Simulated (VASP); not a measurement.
A run of VASP 6.6.1 is set up as follows.

Contents of INCAR:

```
SYSTEM = SiO2
ALGO     = Normal         ! electronic algorithm
EDIFF    = 1E-6           ! SCF threshold, eV
ENCUT    = 520            ! plane-wave cutoff, eV
ISIF     = 2              ! what is computed and relaxed
ISMEAR   = 0              ! smearing method
LASPH    = .TRUE.         ! aspherical terms in the spheres
LCHARG   = .FALSE.        ! write CHGCAR
LREAL    = .FALSE.        ! projectors in reciprocal space
LWAVE    = .FALSE.        ! write WAVECAR
NBANDS   = 44             ! bands
NELM     = 100            ! most SCF steps
PREC     = Accurate       ! precision mode
SIGMA    = 0.02           ! smearing width, eV
```

KPOINTS

```
k-points
0
G
  6 6 6
  0 0 0
```

File POSCAR:

```
SiO2
1.0
   -4.3662230959      4.3662230959      2.5552149762
    4.3662230959     -4.3662230959      2.5552149762
    4.5634414914      4.5634414914     -2.5552149762
Si O
4 8
Direct
    0.1767080464      0.1767080464      0.3534160927
    0.8251357728      0.1748642272      0.0000000000
    0.1748642272      0.8251357728      0.0000000000
    0.8232919536      0.8232919536      0.6465839073
    0.5000000000      0.5000000000      0.5000000000
    0.0000000000      0.5000000000      0.0000000000
    0.5000000000      0.0000000000      0.0000000000
    0.0000000000      0.0000000000      0.5000000000
   -0.0006387198      0.2083619505      0.2077232307
    0.7916380495      0.0006387198      0.7922767693
    0.2083619505     -0.0006387198      0.2077232307
    0.0006387198      0.7916380495      0.7922767693
```

Potentials or basis: VASP PAW LDA potentials, release 64 (Si, O).

The run is started by

```bash
$ cat potpaw_LDA.64/Si/POTCAR potpaw_LDA.64/O/POTCAR > POTCAR
$ mpirun -np 1 vasp_std > vasp.out
```

Task: What does it give for the pressure?

Result: 3.0 GPa.

Task: What does it give for the band gap on the k mesh?

Result: 5.29 eV.

Task: Predict the largest force.

Result: 0.033 eV/Å.

Forces in eV/Å, atoms in the order of the input:
```
Si   0.024  0.024  0.000
Si   0.019 -0.019  0.000
Si  -0.019  0.019  0.000
Si  -0.024 -0.024  0.000
O    0.000  0.000  0.000
O    0.000  0.000  0.000
O    0.000  0.000  0.000
O    0.000  0.000  0.000
O    0.001 -0.001  0.000
O    0.001 -0.001  0.000
O   -0.001  0.001  0.000
O   -0.001  0.001  0.000
```

Caveat: the cell stands under pressure. A k mesh can miss the band edges.

The LDA single point behind this (12 atoms in its input) took 6.3 min of wall time on one MPI rank of Intel Xeon Platinum 8559C (Emerald Rapids). The host was shared with other jobs, which can slow a run.
